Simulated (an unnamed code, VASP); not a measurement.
# One calculation of TiO2, two programs

The input INCAR:

```
PREC = Accurate
ENCUT = 520
EDIFF = 1E-7
ISMEAR = 0
SIGMA = 0.05
LREAL = F
LASPH = T
NELM = 80
ALGO = Normal
ISIF = 2
LWAVE = F
LCHARG = F
GGA = PE
NBANDS = 33
```

KPOINTS

```
Automatic mesh
0
Gamma
  8 8 10
```

Contents of POSCAR:

```
TiO2
1.0
    4.5815433508      0.0000000000      0.0000000000
    0.0000000000      4.5815433508      0.0000000000
    0.0000000000      0.0000000000      3.0444355566
Ti O
2 4
Direct
    0.0000000000      0.0000000000      0.0000000000
    0.5000000000      0.5000000000      0.5000000000
    0.3050970583      0.3050970583      0.0000000000
    0.1949029417      0.8050970583      0.5000000000
    0.6949029417      0.6949029417      0.0000000000
    0.8050970583      0.1949029417      0.5000000000
```

Input for the unnamed code:

```yaml
crystal:
  lattice:
    - [4.5815433508, 0.0, 0.0]
    - [0.0, 4.5815433508, 0.0]
    - [0.0, 0.0, 3.0444355566]
  atoms:
    - { symbol: Ti, position: [0.0, 0.0, 0.0] }
    - { symbol: Ti, position: [0.5, 0.5, 0.5] }
    - { symbol: O, position: [0.3050970583, 0.3050970583, 0.0] }
    - { symbol: O, position: [0.1949029417, 0.8050970583, 0.5] }
    - { symbol: O, position: [0.6949029417, 0.6949029417, 0.0] }
    - { symbol: O, position: [0.8050970583, 0.1949029417, 0.5] }
basis:
  ecutwfc: 520.0
kpoints:
  mp_grid: { grid: [8, 8, 10] }
hamiltonian:
  xc: pbe
  pseudopotentials: { kind: paw, paw: { folder: soft_1 } }
scf:
  occupations: { method: gaussian, width: 0.05 }
output:
  forces: true
  stress: true
  eigenvalues: true
  write_density: true
  write_potential: true
  elf: true
  volumetric_format: npy
```

Alike in both runs: task single point; functional PBE; k mesh 8 × 8 × 10; occupations gaussian, width 0.05 eV; no spin polarisation.

```csv
,VASP,unnamed code
version,VASP 6.6.1,unnamed code
potentials or method,"VASP PAW PBE potentials, release 64 (Ti_sv, O)","scalar-relativistic, plane waves, PAW"
plane-wave cutoff (eV),520,520
valence electrons in the cell,48,48
```

```csv
,VASP,unnamed code,unnamed code less VASP
gap on the k mesh at the Fermi level (eV),1.77,1.80,+0.031
least direct gap on the mesh (eV),1.77,1.80,+0.031
pressure (GPa),-0.8,-1.5,-0.66
"traceless stress, the component that is largest in VASP (GPa)",-6.35,-6.53,-0.183
rms of the force components (eV/Å),0.011,0.004,-0.0067
```

Atom by atom the forces differ by 0.007 eV/Å (rms over components).

How long it took:

- unnamed code: 16 s of wall time on 2 threads of an Arm Neoverse N1, started by `dft run input.yaml --threads 2 --pin off --max-ram 4096MiB --backend cpu --events-out ev --progress --plain --runs-dir out`.

Each run was timed once on a shared host, so it is rough. A run may also have computed things that aren't shown. The unnamed code was a development build. These times show the scale of the cost.
